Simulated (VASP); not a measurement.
# CsSiI3 (R3m) in VASP: single point with LDA

Aim: the single point of CsSiI3 with LDA.

All numbers are computed with VASP 6.6.1; they aren't measurements. Logs are shortened: lines on timing, memory, paths and dates and some standing lists are left out, and cuts for length are marked.

### Step 1. The cell of the first run

The structure is trigonal, space group R3m (No. 160). Conventional cell: a = 8.485 Å, b = 8.485 Å, c = 11.074 Å, α = 90.00°, β = 90.00°, γ = 120.00°. Within 5.6 Å of Cs (site symmetry 3m) lie 12 I at 4.25 to 4.45 Å and 7 Si at 5.10 to 5.40 Å. Si (site symmetry 3m) has 6 I at 2.66 to 3.51 Å within 3.6 Å. I (site symmetry m) has 2 Si at 2.66 to 3.51 Å within 3.6 Å.

### Step 2. Single point, LDA

INCAR

```
ALGO = Normal ; EDIFF = 1E-6
ENCUT = 500 ; GGA = CA
GGA_COMPAT = F ; ISIF = 2
ISMEAR = 0 ; LASPH = T
LCHARG = T ; LELF = T
LREAL = F ; LVHAR = T
LWAVE = F ; NBANDS = 25
NELM = 120 ; PREC = Accurate
SIGMA = 0.01
```

KPOINTS

```
k-points
0
Gamma
  4 4 4
```

POSCAR

```
CsSiI3
1.0
    4.2423100000      2.4493000000      3.6911700000
   -4.2423100000      2.4493000000      3.6911700000
    0.0000000000     -4.8985900000      3.6911700000
Cs Si I
1 1 3
Direct
    0.0010100000      0.0010100000      0.0010100000
    0.4626700000      0.4626700000      0.4626700000
    0.5018800000      0.5018800000      0.0293800000
    0.5018800000      0.0293800000      0.5018800000
    0.0293800000      0.5018800000      0.5018800000
```

Potentials or basis: VASP PAW LDA potentials, release 64 (Cs_sv, Si, I).

Run with:

```bash
cat potpaw_LDA.64/Cs_sv/POTCAR potpaw_LDA.64/Si/POTCAR potpaw_LDA.64/I/POTCAR > POTCAR
mpirun -np 1 vasp_std > vasp.out
```

OUTCAR:

```text
EDIFF = 1E-6
   ENCUT = 500
   GGA = CA
   ISIF = 2
   ISMEAR = 0
   LASPH = T
   LREAL = F
   NELM = 120
   PREC = Accurate

 ion  position               nearest neighbor table
   1  0.001  0.001  0.001-
   2  0.463  0.463  0.463-   3 2.66   4 2.66   5 2.66
   3  0.502  0.502  0.029-   2 2.66
   4  0.502  0.029  0.502-   2 2.66
   5  0.029  0.502  0.502-   2 2.66

  LATTYP: Found a trigonal (rhomboedric) cell.
 ALAT       =     6.1335960574
 COS(alpha) =     0.0432368171

  Lattice vectors:

 A1 = (   4.2423100000,   2.4493000000,   3.6911700000)
 A2 = (  -4.2423100000,   2.4493000000,   3.6911700000)
 A3 = (   0.0000000000,  -4.8985900000,   3.6911700000)

Analysis of symmetry for initial positions (statically):
=====================================================================
 Subroutine PRICEL returns:
 Original cell was already a primitive cell.

 Routine SETGRP: Setting up the symmetry group for a
 trigonal (rhombohedral) supercell.

 Subroutine GETGRP returns: Found  6 space group operations
 (whereof  6 operations were pure point group operations)
 out of a pool of 12 trial point group operations.

The static configuration has the point symmetry C_3v.

Analysis of symmetry for dynamics (positions and initial velocities):
=====================================================================
 Subroutine PRICEL returns:
 Original cell was already a primitive cell.

 Routine SETGRP: Setting up the symmetry group for a
 trigonal (rhombohedral) supercell.

 Subroutine GETGRP returns: Found  6 space group operations
 (whereof  6 operations were pure point group operations)
 out of a pool of 12 trial point group operations.

The dynamic configuration has the point symmetry C_3v.

 Subroutine INISYM returns: Found  6 space group operations
 (whereof  6 operations are pure point group operations),
 and found     1 'primitive' translations

----------------------------------------------------------------------------------------

                                     Primitive cell

  volume of cell :     230.1225

  direct lattice vectors                    reciprocal lattice vectors
     4.242310000  2.449300000  3.691170000     0.117860317  0.068046745  0.090305542
    -4.242310000  2.449300000  3.691170000    -0.117860317  0.068046745  0.090305542
     0.000000000 -4.898590000  3.691170000     0.000000000 -0.136093491  0.090305726

  length of vectors
     6.133596057  6.133596057  6.133589484     0.163329436  0.163329436  0.163329613

  position of ions in fractional coordinates (direct lattice)
     0.001010000  0.001010000  0.001010000
     0.462670000  0.462670000  0.462670000
     0.501880000  0.501880000  0.029380000
     0.501880000  0.029380000  0.501880000
     0.029380000  0.501880000  0.501880000

  ion indices of the primitive-cell ions
   primitive index   ion index
                 1           1
                 2           2
                 3           3
                 4           4
                 5           5

----------------------------------------------------------------------------------------

 KPOINTS: k-points

Automatic generation of k-mesh.
 Grid dimensions read from file:
 generate k-points for:    4    4    4

 Generating k-lattice:

  Cartesian coordinates                     Fractional coordinates (reciprocal lattice)
     0.029465079  0.017011686  0.022576385     0.250000000  0.000000000  0.000000000
    -0.029465079  0.017011686  0.022576385     0.000000000  0.250000000  0.000000000
     0.000000000 -0.034023373  0.022576432     0.000000000  0.000000000  0.250000000

  Length of vectors
     0.040832359  0.040832359  0.040832403

  Shift w.r.t. Gamma in fractional coordinates (k-lattice)
     0.000000000  0.000000000  0.000000000

 Subroutine IBZKPT returns following result:
 ===========================================

 Found     13 irreducible k-points:

 Following reciprocal coordinates:
            Coordinates               Weight
  0.000000  0.000000  0.000000      1.000000
  0.250000  0.000000  0.000000      6.000000
  0.500000  0.000000  0.000000      3.000000
  0.250000  0.250000  0.000000      6.000000
  0.500000  0.250000  0.000000     12.000000
 -0.250000  0.250000  0.000000      6.000000
  0.500000  0.500000  0.000000      3.000000
  0.250000  0.250000  0.250000      2.000000
  0.500000  0.250000  0.250000      6.000000
 -0.250000  0.250000  0.250000      6.000000
  0.500000  0.500000  0.250000      6.000000
 -0.250000  0.500000  0.250000      6.000000
  0.500000  0.500000  0.500000      1.000000
   k-points           NKPTS =     13   k-points in BZ     NKDIM =     13   number of bands    NBANDS=     25
   number of dos      NEDOS =    301   number of ions     NIONS =      5
   total plane-waves  NPLWV = 110592
   dimension x,y,z NGX =    48 NGY =   48 NGZ =   48
   dimension x,y,z NGXF=    96 NGYF=   96 NGZF=   96
   ions per type =               1   1   3
   NGX,Y,Z   is equivalent  to a cutoff of  13.01, 13.01, 13.01 a.u.
   NGXF,Y,Z  is equivalent  to a cutoff of  26.02, 26.02, 26.02 a.u.
 SYSTEM =  unknown system
   PREC   = accura    normal or accurate (medium, high low for compatibility)
   ISTART =      0    job   : 0-new  1-cont  2-samecut
   ICHARG =      2    charge: 1-file 2-atom 10-const
   ISPIN  =      1    spin polarized calculation?
   LNONCOLLINEAR =      F non collinear calculations
   LSORBIT =      F    spin-orbit coupling
   LASPH  =      T    aspherical Exc in radial PAW
   ENCUT  =  500.0 eV  36.75 Ry    6.06 a.u.  11.18 11.18 11.18*2*pi/ulx,y,z
   NELM   =    120;   NELMIN=  2; NELMDL= -5     # of ELM steps
   EDIFF  = 0.1E-05   stopping-criterion for ELM
   LREAL  =      F    real-space projection
   EDIFFG = 0.1E-04   stopping-criterion for IOM
   NSW    =      0    number of steps for IOM
   IBRION =     -1    ionic relax: 0-MD 1-quasi-New 2-CG
   NFREE  =      0    steps in history (QN), initial steepest desc. (CG)
   ISIF   =      2    stress and relaxation
   ISYM   =      2    0-nonsym 1-usesym 2-fastsym
   POTIM  = 0.5000    time-step for ionic-motion
   TEBEG  =    0.0;   TEEND  =   0.0 temperature during run
   PSTRESS=    0.0 pullay stress
   NELECT =      34.0000    total number of electrons
   NUPDOWN=      -1.0000    fix difference up-down
   EMIN   =  10.00;   EMAX   =-10.00  energy-range for DOS
   EFERMI =   0.00;   METHOD = LEGACY
   ISMEAR =     0;   SIGMA  =   0.01  broadening in eV -4-tet -1-fermi 0-gaus
   EFERMI_NEDOS =   21; number of points for ismear=-14 and -15
   IALGO  =     38    algorithm
   IMIX   =      4    mixing-type and parameters
     AMIX     =   0.40;   BMIX     =  1.00
     AMIX_MAG =   1.60;   BMIX_MAG =  1.00
  volume/ion in A,a.u.               =      46.02       310.59
  Fermi-wavevector in a.u.,A,eV,Ry     =   0.865462  1.635486 10.191101  0.749025
  Thomas-Fermi vector in A             =   1.983709
   LORBIT       =      0    0 simple, 1 ext, 2 COOP (PROOUT), +10 PAW based schemes
   GGA     = CA    functional components
   LHFCALC =     F    Hartree Fock is set to
   AEXX    =    0.0000 exact exchange contribution
   IVDW    =     0    specifies the selected vdW correction
   LEPSILON=     F    determine dielectric tensor
   LRPA    =     F    only Hartree local field effects (RPA)
 non-spin polarized calculation
 Gauss-broadening in eV      SIGMA  =   0.01
  energy-cutoff  :      500.00
  volume of cell :      230.12
 maximum number of plane-waves:      5875
 NGX is ok and might be reduce to    48
   NGX = 23   NGY = 23   NGZ = 23

 number of electron      34.0000004 magnetization

 Free energy of the ion-electron system (eV)
  ---------------------------------------------------
  ext. energy  EPLUGINS =         0.00000000
  ---------------------------------------------------
  free energy    TOTEN  =       -16.31848379 eV

  energy without entropy =      -16.31848379  energy(sigma->0) =      -16.31848379

 E-fermi :   2.3588     XC(G=0):  -7.7862

 val. band max:        2.2354622849   @ k =   0.5000   0.5000   0.5000
 cond. band min:       2.9845610924   @ k =   0.5000   0.5000   0.5000
 fundamental gap:      0.7490988075
 Fermi energy:         2.3587863415

 k-point     1 :       0.0000    0.0000    0.0000
  band No.  band energies     occupation
      1     -19.7773      2.00000
      2     -11.1485      2.00000
      3     -10.3401      2.00000
      4     -10.3401      2.00000
      5      -6.5795      2.00000
      6      -6.5795      2.00000
[... 17 lines left out ...]
     24       6.7303      0.00000
     25       6.7507      0.00000

 k-point     2 :       0.2500    0.0000    0.0000
  band No.  band energies     occupation
      1     -19.7770      2.00000
      2     -11.0887      2.00000
      3     -10.4130      2.00000
      4     -10.3383      2.00000
      5      -6.5745      2.00000
      6      -6.5726      2.00000
[... 17 lines left out ...]
     24       6.3147      0.00000
     25       6.7632      0.00000

 k-point     3 :       0.5000    0.0000    0.0000
  band No.  band energies     occupation
      1     -19.7767      2.00000
      2     -11.0128      2.00000
      3     -10.5019      2.00000
      4     -10.3366      2.00000
      5      -6.5696      2.00000
      6      -6.5681      2.00000
[... 17 lines left out ...]
     24       6.5437      0.00000
     25       7.2628      0.00000

 k-point     4 :       0.2500    0.2500    0.0000
  band No.  band energies     occupation
      1     -19.7768      2.00000
      2     -11.0362      2.00000
      3     -10.4185      2.00000
      4     -10.3849      2.00000
      5      -6.5770      2.00000
      6      -6.5695      2.00000
[... 17 lines left out ...]
     24       6.5640      0.00000
     25       6.7863      0.00000
[... 169 lines left out ...]
 k-point    11 :       0.5000    0.5000    0.2500
  band No.  band energies     occupation
      1     -19.7760      2.00000
      2     -10.8546      2.00000
      3     -10.4880      2.00000
      4     -10.4709      2.00000
      5      -6.5917      2.00000
      6      -6.5907      2.00000
[... 17 lines left out ...]
     24       6.6843      0.00000
     25       7.1455      0.00000

 k-point    12 :      -0.2500    0.5000    0.2500
  band No.  band energies     occupation
      1     -19.7762      2.00000
      2     -10.9016      2.00000
      3     -10.4997      2.00000
      4     -10.4329      2.00000
      5      -6.5858      2.00000
      6      -6.5778      2.00000
[... 17 lines left out ...]
     24       6.9057      0.00000
     25       6.9698      0.00000

 k-point    13 :       0.5000    0.5000    0.5000
  band No.  band energies     occupation
      1     -19.7758      2.00000
      2     -10.8186      2.00000
      3     -10.4830      2.00000
      4     -10.4830      2.00000
      5      -6.6053      2.00000
      6      -6.6053      2.00000
[... 17 lines left out ...]
     24       6.3335      0.00000
     25       7.4797      0.00000

------------------------ aborting loop because EDIFF is reached ----------------------------------------

  FORCE on cell =-STRESS in cart. coord.  units (eV):
  Direction    XX          YY          ZZ          XY          YZ          ZX
  --------------------------------------------------------------------------------------
  -------------------------------------------------------------------------------------
  Total       -2.5966164     -2.5966118     -2.4872336      0.0000000     -0.0000022      0.0000000
  in kB      -18.0783707    -18.0783389    -17.3168168      0.0000000     -0.0000156      0.0000000
  external PRESSURE =     -17.8245088 kB  Pullay stress =       0.0000000 kB

 VOLUME and BASIS-vectors are now :
 -----------------------------------------------------------------------------
  energy-cutoff  :      500.00
  volume of cell :      230.12
      direct lattice vectors                 reciprocal lattice vectors
     4.242310000  2.449300000  3.691170000     0.117860317  0.068046745  0.090305542
    -4.242310000  2.449300000  3.691170000    -0.117860317  0.068046745  0.090305542
     0.000000000 -4.898590000  3.691170000     0.000000000 -0.136093491  0.090305726

 POSITION                                       TOTAL-FORCE (eV/Angst)
 -----------------------------------------------------------------------------------
      0.00000      0.00000      0.01118        -0.000000      0.000000      0.000497
      0.00000      0.00000      5.12338        -0.000000      0.000000      0.020914
      0.00000      2.31459      3.81350        -0.000000     -0.001491     -0.007137
      2.00449     -1.15729      3.81350        -0.001291      0.000746     -0.007137
     -2.00449     -1.15729      3.81350         0.001291      0.000746     -0.007137
 -----------------------------------------------------------------------------------
    total drift:                                0.000000     -0.000008     -0.000595

  FREE ENERGIE OF THE ION-ELECTRON SYSTEM (eV)
  ---------------------------------------------------
  free  energy   TOTEN  =       -16.3184837935 eV

  energy  without entropy=      -16.3184837935  energy(sigma->0) =      -16.31848379
```

It took 65 s on 1 thread of Intel Xeon 8481C, shared host; peak memory 0.28 GiB.

Results:

- Free energy: -16.3185 eV
- Pressure: -1.8 GPa
- Largest force: 0.021 eV/Å
- Band gap on the k mesh: 0.75 eV

Forces on the atoms (eV/Å):
```
Cs   0.000  0.000  0.000
Si   0.000  0.000  0.021
I    0.000 -0.001 -0.007
I   -0.001  0.001 -0.007
I    0.001  0.001 -0.007
```

Caveat: spin-orbit coupling is left out, which moves the levels of the heavy elements. A k mesh can miss the band edges.
